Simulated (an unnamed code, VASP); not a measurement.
## Cs4N3 in VASP and in the unnamed code

```
Cs N
1.0
     6.26770    0.00000    0.00000
     0.00000    6.26770    0.00000
     0.00000    0.00000    6.26770
Cs N
4 3
Cartesian
  3.1339 0.0000 0.0000
  0.0000 3.1339 0.0000
  0.0000 0.0000 3.1339
  3.1339 3.1339 3.1339
  0.0000 3.1339 3.1339
  3.1339 0.0000 3.1339
  3.1339 3.1339 0.0000
```

Alike in both runs: functional PBE; k mesh 6 × 6 × 6; occupations gaussian, width 0.1 eV; collinear spin.

The unnamed code relaxed the structure, and its values are those at the end. VASP's run is a single point on that final structure, the one shown.

|  | VASP | unnamed code |
| --- | --- | --- |
| version | VASP 6.6.1 | unnamed code |
| potentials or method | VASP PAW PBE potentials, release 64 (Cs_sv, N) | scalar-relativistic, plane waves, PAW |
| plane-wave cutoff (eV) | 520 | 420 |
| valence electrons in the cell | 51 | 51 |

```csv
,VASP,unnamed code,unnamed code less VASP
gap on the k mesh at the Fermi level (eV),none,none,-
pressure (GPa),0.1,0.0,-0.09
net moment per atom (μB),0.72,0.72,0.000
size of the moment on the site where the two differ most (μB),1.06,1.57,+0.507
```

Site moments also hang on the region over which each program counts them. A gap of «none» marks a metal or a gap that the smearing closes.

Neither program's run includes spin-orbit coupling.

Run times:

|  | VASP | unnamed code |
| --- | --- | --- |
| wall time | not given | 120 s |
| run on | 1 core | 1 thread |
| processor | Intel Xeon 8259CL | Arm Neoverse V1 |
| launch command | `mpirun -np 1 vasp_std > vasp.out` | `dft run input.yaml --threads 1 --pin off --max-ram 2048MiB --backend cpu --events-out ev --progress --plain --runs-dir out` |

Each time is that of a single run on a host shared with other jobs, which can slow it. The unnamed code's time covers its whole relaxation, of 3 steps. The unnamed code was a development build. These times show the scale of the cost.
